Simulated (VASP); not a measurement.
Runs of VASP 6.6.1 on BN. The structure is that of space group F-43m (No. 216), or close to it. The cells are those of the table. 

```csv
task,cell,cutoff (eV),smearing,gap on the mesh (eV),pressure (GPa)
relaxation of the atoms,"atoms relaxed from a = 2.568, b = 2.568, c = 2.588 Å, angles 59.7, 59.7, 60.5°, 2 atoms",520,gaussian 0.02 eV,4.16,-4.7
relaxation of the atoms,"atoms relaxed from a = 2.578, b = 2.578, c = 2.588 Å, angles 59.9, 59.9, 60.3°, 2 atoms",520,gaussian 0.02 eV,4.29,-7.6
single point,"a = 2.570, b = 2.570, c = 2.588 Å, angles 59.8, 59.8, 60.5°, 2 atoms",600,gaussian 0.02 eV,4.19,-5.5
single point,"a = 2.578, b = 2.578, c = 2.588 Å, angles 59.9, 59.9, 60.3°, 2 atoms",600,gaussian 0.02 eV,4.29,(a)
single point,"a = 2.570, b = 2.570, c = 2.588 Å, angles 59.8, 59.8, 60.5°, 2 atoms",600,gaussian 0.01 eV,4.19,-5.5
relaxation of the atoms,"atoms relaxed from a = 2.570, b = 2.570, c = 2.588 Å, angles 59.8, 59.8, 60.5°, 2 atoms",520,gaussian 0.02 eV,4.19,-5.3
single point,"a = 2.568, b = 2.568, c = 2.588 Å, angles 59.7, 59.7, 60.5°, 2 atoms",600,gaussian 0.02 eV,4.16,-4.9
```

Alike in all rows: level PBE; potentials or basis VASP PAW PBE potentials, release 64 (B, N); no spin polarisation; k mesh 10 × 10 × 10.

Q: Estimate the missing entries.

A: (a) -7.9.

Caveats: the stress differs along the axes, from -8 to 0 GPa (at least some runs); the cell stands under tension (at least some runs); the stress differs along the axes, from -8 to 1 GPa (at least some runs).

A k mesh can miss the band edges.

Wall-clock times with 2 atoms in the input: PBE relaxation (3 runs), 8.5 to 23 s each; PBE single point (4 runs), 11 to 14 s each. They ran on one MPI rank of Intel Xeon (Emerald Rapids) or Intel Xeon 8481C. Launch command: `mpirun -np 1 vasp_std > vasp.out`. Each time covers all that its run computed. The hosts were shared with other jobs, which can slow a run.
